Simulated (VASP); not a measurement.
# MnAs (P1) in VASP: a series of runs

MnAs is run at these levels: r2SCAN; tasks: single point.

Everything below comes from runs of VASP 6.6.1. Logs are shortened: lines on timing, memory, paths and dates and some standing lists are left out, and cuts for length are marked.

## (1) The cell of the first run

The typed cell holds 4 atoms: a = 3.672 Å, b = 3.677 Å, c = 5.758 Å, α = 90.34°, β = 90.01°, γ = 118.86°.

## (2) Single point, r2SCAN, collinear spin, ferromagnetic start

Input file POSCAR:

```
MnAs
1.0
    3.6723200000      0.0349800000     -0.0001400000
   -1.8058700000      3.2035000000     -0.0108600000
   -0.0002100000     -0.0193600000      5.7583500000
Mn As
2 2
Direct
    0.9764200000      0.9787700000      0.9745100000
    0.0157834122      0.9619081699      0.4785300040
    0.2995700000      0.6308200000      0.2759100000
    0.6538200000      0.2972400000      0.7275000000
```

Input file INCAR.step1:

```
ALGO = Normal
EDIFF = 1E-4
ENCUT = 520
GGA = PE
ISMEAR = -1
ISPIN = 2
LASPH = T
LCHARG = F
LMAXMIX = 4
LREAL = F
LWAVE = T
MAGMOM = 4 4 0 0
NBANDS = 30
NELM = 150
PREC = Accurate
SIGMA = 0.05
```

Input file INCAR.step2:

```
ALGO = Normal
EDIFF = 1E-6
ENCUT = 520
ISIF = 2
ISMEAR = -1
ISPIN = 2
ISTART = 1
LASPH = T
LCHARG = F
LMAXMIX = 4
LMIXTAU = T
LORBIT = 11
LREAL = F
LWAVE = F
MAGMOM = 4 4 0 0
METAGGA = R2SCAN
NBANDS = 30
NELM = 150
PREC = Accurate
SIGMA = 0.05
```

Input file KPOINTS:

```
k-points
0
Gamma
  5 5 3
```

Potentials or basis: VASP PAW PBE potentials, release 64 (Mn_pv, As).

Command:

```
$ cat potpaw_PBE.64/Mn_pv/POTCAR potpaw_PBE.64/As/POTCAR > POTCAR
$ cp INCAR.step1 INCAR
$ mpirun -np 1 vasp_std > vasp.out
$ cp INCAR.step2 INCAR
$ mpirun -np 1 vasp_std > vasp.out
```

OUTCAR:

```text
EDIFF = 1E-6
   ENCUT = 520
   ISIF = 2
   ISMEAR = -1
   ISPIN = 2
   ISTART = 1
   LASPH = T
   LORBIT = 11
   LREAL = F
   METAGGA = R2SCAN
   NELM = 150
   PREC = Accurate

 ion  position               nearest neighbor table
   1  0.976  0.979  0.975-   4 2.48   4 2.61   4 2.61   3 2.72   3 2.75   3 2.79   2 2.86   2 2.91

   2  0.016  0.962  0.479-   3 2.27   3 2.46   4 2.50   3 2.58   4 2.59   4 2.63   1 2.86   1 2.91

   3  0.300  0.631  0.276-   2 2.27   2 2.46   2 2.58   1 2.72   1 2.75   1 2.79
   4  0.654  0.297  0.727-   1 2.48   2 2.50   2 2.59   1 2.61   1 2.61   2 2.63

  LATTYP: Found a triclinic cell.
 ALAT       =     3.7378482196
 B/A-ratio  =     0.9825135695
 C/A-ratio  =     1.5405608281
 COS(alpha) =     0.0001066112
 COS(beta)  =     0.0058739552
 COS(gamma) =     0.5075679316

  Lattice vectors:

 A1 = (   1.8664500000,   3.2384800000,  -0.0110000000)
 A2 = (   3.6723200000,   0.0349800000,  -0.0001400000)
 A3 = (   0.0002100000,   0.0193600000,  -5.7583500000)

Analysis of symmetry for initial positions (statically):
=====================================================================
 Subroutine PRICEL returns:
 Original cell was already a primitive cell.

 Routine SETGRP: Setting up the symmetry group for a
 triclinic supercell.

 Subroutine GETGRP returns: Found  1 space group operations
 (whereof  1 operations were pure point group operations)
 out of a pool of  2 trial point group operations.

The static configuration has the point symmetry C_1 .

Analysis of symmetry for dynamics (positions and initial velocities):
=====================================================================
 Subroutine PRICEL returns:
 Original cell was already a primitive cell.

 Routine SETGRP: Setting up the symmetry group for a
 triclinic supercell.

 Subroutine GETGRP returns: Found  1 space group operations
 (whereof  1 operations were pure point group operations)
 out of a pool of  2 trial point group operations.

The dynamic configuration has the point symmetry C_1 .

Analysis of structural, dynamic, and magnetic symmetry:
=====================================================================
 Subroutine PRICEL returns:
 Original cell was already a primitive cell.

[... 133 lines left out ...]
  Fermi-wavevector in a.u.,A,eV,Ry     =   1.323674  2.501381 23.838935  1.752112
  Thomas-Fermi vector in A             =   2.453265
   LORBIT       =     11    0 simple, 1 ext, 2 COOP (PROOUT), +10 PAW based schemes
   METAGGA = R2SCAN    functional components
   LHFCALC =     F    Hartree Fock is set to
   AEXX    =    0.0000 exact exchange contribution
   IVDW    =     0    specifies the selected vdW correction
   LEPSILON=     F    determine dielectric tensor
   LRPA    =     F    only Hartree local field effects (RPA)
 spin polarized calculation
  energy-cutoff  :      520.00
  volume of cell :       68.11
 maximum number of plane-waves:      1851
   NGX = 13   NGY = 13   NGZ = 21

 number of electron      35.9999995 magnetization       7.1900944

 Free energy of the ion-electron system (eV)
  ---------------------------------------------------
  ext. energy  EPLUGINS =         0.00000000
  ---------------------------------------------------
  free energy    TOTEN  =       -60.48291669 eV

  energy without entropy =      -60.47656140  energy(sigma->0) =      -60.47973904

 E-fermi :   6.9145     XC(G=0): -11.7764

 val. band max:        6.8033745980   @ k =  -0.2000   0.4000  -0.0000
 cond. band min:       6.9729505791   @ k =   0.4000   0.2000  -0.0000
 fundamental gap:      0.1695759811
 Fermi energy:         6.9145408778

 spin component 1

 k-point     1 :       0.0000    0.0000    0.0000
  band No.  band energies     occupation
      1     -45.9815      1.00000
      2     -45.9590      1.00000
      3     -45.8467      1.00000
      4     -45.8183      1.00000
      5     -45.8039      1.00000
      6     -45.6415      1.00000
[... 781 lines left out ...]
     29      15.5738      0.00000
     30      17.2418      0.00000

 [... further k-points ...]

 spin component 2

 k-point     1 :       0.0000    0.0000    0.0000
  band No.  band energies     occupation
      1     -41.0237      1.00000
      2     -40.9251      1.00000
      3     -40.9025      1.00000
      4     -40.5369      1.00000
      5     -40.5081      1.00000
      6     -40.4906      1.00000
[... 781 lines left out ...]
     29      16.5418      0.00000
     30      18.2899      0.00000

 [... further k-points ...]

------------------------ aborting loop because EDIFF is reached ----------------------------------------

  FORCE on cell =-STRESS in cart. coord.  units (eV):
  Direction    XX          YY          ZZ          XY          YZ          ZX
  --------------------------------------------------------------------------------------
  -------------------------------------------------------------------------------------
  Total        2.7322239      1.4994579      1.1513125     -1.5807912      0.5332277     -0.8149146
  in kB       64.2751019     35.2744907     27.0844317    -37.1878442     12.5440915    -19.1707275
  external PRESSURE =      42.2113414 kB  Pullay stress =       0.0000000 kB

 VOLUME and BASIS-vectors are now :
 -----------------------------------------------------------------------------
  energy-cutoff  :      520.00
  volume of cell :       68.11
      direct lattice vectors                 reciprocal lattice vectors
     3.672320000  0.034980000 -0.000140000     0.270853058  0.152686466  0.000523221
    -1.805870000  3.203500000 -0.010860000    -0.002957522  0.310494907  0.001043799
    -0.000210000 -0.019360000  5.758350000     0.000001007  0.000589292  0.173662839

 POSITION                                       TOTAL-FORCE (eV/Angst)
 -----------------------------------------------------------------------------------
      1.81799      3.15078      5.60080         0.232716     -0.264719      0.705787
     -1.67922      3.07276      2.74509        -1.660753      0.377496      1.179771
     -0.03912      2.02597      1.58189         1.469238     -0.382512     -2.046223
      1.86411      0.96099      4.18588        -0.041200      0.269734      0.160665
 -----------------------------------------------------------------------------------
    total drift:                               -0.019182     -0.020722     -0.001678

  FREE ENERGIE OF THE ION-ELECTRON SYSTEM (eV)
  ---------------------------------------------------
  free  energy   TOTEN  =       -60.4829166884 eV

  energy  without entropy=      -60.4765613978  energy(sigma->0) =      -60.47973904

 total charge

# of ion       s       p       d       tot
------------------------------------------
    1        0.279   6.213   4.968  11.460
    2        0.337   6.304   5.041  11.682
    3        1.239   1.603   0.051   2.893
    4        1.234   1.593   0.047   2.875
--------------------------------------------------
tot          3.089  15.713  10.107  28.909

 magnetization (x)

# of ion       s       p       d       tot
------------------------------------------
    1        0.044   0.028   3.829   3.901
    2        0.042   0.041   3.389   3.472
    3        0.018  -0.183   0.011  -0.154
    4        0.020  -0.186   0.009  -0.157
--------------------------------------------------
tot          0.124  -0.301   7.238   7.061
```

OUTCAR.step1:

```text
EDIFF = 1E-4
   ENCUT = 520
   GGA = PE
   ISMEAR = -1
   ISPIN = 2
[... 1838 lines left out ...]
      1.81799      3.15078      5.60080         0.230686     -0.213221      0.576730
     -1.67922      3.07276      2.74509        -1.463856      0.357936      0.928805
     -0.03912      2.02597      1.58189         1.314212     -0.390294     -1.636988
      1.86411      0.96099      4.18588        -0.081042      0.245579      0.131453
 -----------------------------------------------------------------------------------
    total drift:                               -0.001749     -0.000580     -0.000876

  FREE ENERGIE OF THE ION-ELECTRON SYSTEM (eV)
  ---------------------------------------------------
  free  energy   TOTEN  =       -27.8392208416 eV

  energy  without entropy=      -27.8143770507  energy(sigma->0) =      -27.82679895
```

Run time: 4.8 min. Hardware: 1 thread of Intel Xeon 6975P-C (Granite Rapids), shared host; peak memory 0.3 GiB.

What came out:

| Property | Result |
| --- | --- |
| Free energy | -60.4829 eV |
| Pressure | 4.2 GPa |
| Largest force | 2.548 eV/Å |
| Net moment | 7.19 μB per cell |
| Site moments | Mn +3.90, +3.47; As -0.15, -0.16 μB |
| Valence electrons inside the program's atomic spheres | Mn 11.46, 11.68; As 2.89, 2.88 |

Forces in eV/Å, atoms in the order of the input:
```
Mn   0.233 -0.265  0.706
Mn  -1.661  0.377  1.180
As   1.469 -0.383 -2.046
As  -0.041  0.270  0.161
```

Stress tensor (GPa, compression positive):
```
 6.43 -3.72 -1.92
-3.72  3.53  1.25
-1.92  1.25  2.71
```

Caveat: the k points lie up to 0.39 Å⁻¹ apart; the PAW data sets were made with another functional, which shifts forces and pressure a little; the run started ferromagnetic, and an antiferromagnetic order may lie lower in energy.

## (3) Single point, r2SCAN, collinear spin, ferromagnetic start

Edit POSCAR of step 2 so:

```diff
@@ -9,3 +9,3 @@
     0.9764200000      0.9787700000      0.9745100000
-    0.0157834122      0.9619081699      0.4785300040
+    0.0136165878      0.9619318301      0.4785299960
     0.2995700000      0.6308200000      0.2759100000
```

Input file INCAR.step1:

```
PREC = Accurate
ENCUT = 520
ISMEAR = -1
SIGMA = 0.05
LREAL = F
LASPH = T
NELM = 150
ISPIN = 2
MAGMOM = 4 4 0 0
LMAXMIX = 4
NBANDS = 30
GGA = PE
ALGO = Normal
EDIFF = 1E-4
LWAVE = T
LCHARG = F
```

Input file INCAR.step2:

```
PREC = Accurate
ENCUT = 520
EDIFF = 1E-6
ISMEAR = -1
SIGMA = 0.05
LREAL = F
LASPH = T
NELM = 150
ALGO = Normal
ISIF = 2
LWAVE = F
LCHARG = T
ISPIN = 2
MAGMOM = 4 4 0 0
LORBIT = 11
LMAXMIX = 4
METAGGA = R2SCAN
LMIXTAU = T
LELF = T
LVHAR = T
NBANDS = 30
ISTART = 1
```

Input file KPOINTS:

```
regular mesh
0
Gamma
  5 5 3
```

Potentials or basis: VASP PAW PBE potentials, release 64 (Mn_pv, As).

Command:

```
$ cat potpaw_PBE.64/Mn_pv/POTCAR potpaw_PBE.64/As/POTCAR > POTCAR
$ cp INCAR.step1 INCAR
$ mpirun -np 1 vasp_std > vasp.out
$ cp INCAR.step2 INCAR
$ mpirun -np 1 vasp_std > vasp.out
```

Wall time 4.7 min (1 thread of Intel Xeon 6975P-C (Granite Rapids), shared host); peak memory 0.3 GiB.

It converged, with:

```
Free energy                                           : -60.4959 eV
Pressure                                              : 4.1 GPa
Largest force                                         : 2.491 eV/Å
Net moment                                            : 7.19 μB per cell
Site moments                                          : Mn +3.90, +3.47; As -0.15, -0.16 μB
Valence electrons inside the program's atomic spheres : Mn 11.46, 11.68; As 2.89, 2.87
```

Forces on the atoms (eV/Å):
```
Mn   0.236 -0.264  0.704
Mn  -1.577  0.357  1.160
As   1.410 -0.358 -2.023
As  -0.069  0.265  0.158
```

Stress tensor (GPa, compression positive):
```
 6.33 -3.64 -1.84
-3.64  3.46  1.17
-1.84  1.17  2.63
```

Levels at points of the mesh, in eV from the Fermi level:
Spin up:
```csv
k point,band 18,band 19,band 20,band 21,band 22,band 23,band 24,band 25,band 26,band 27
"(0.00, 0.00, 0.00)",-2.91,-1.64,0.55,0.70,1.31,2.42,2.70,4.19,5.14,6.66
```
Spin down:
```
           k point  band 10  band 11  band 12  band 13  band 14  band 15  band 16  band 17  band 18  band 19
(0.00, 0.00, 0.00)    -3.13    -3.05    -0.91    -0.33    -0.29     0.35     0.49     0.97     1.06     1.38
```

Caveat: the k points lie up to 0.39 Å⁻¹ apart; the PAW data sets were made with another functional, which shifts forces and pressure a little; the run started ferromagnetic, and an antiferromagnetic order may lie lower in energy.
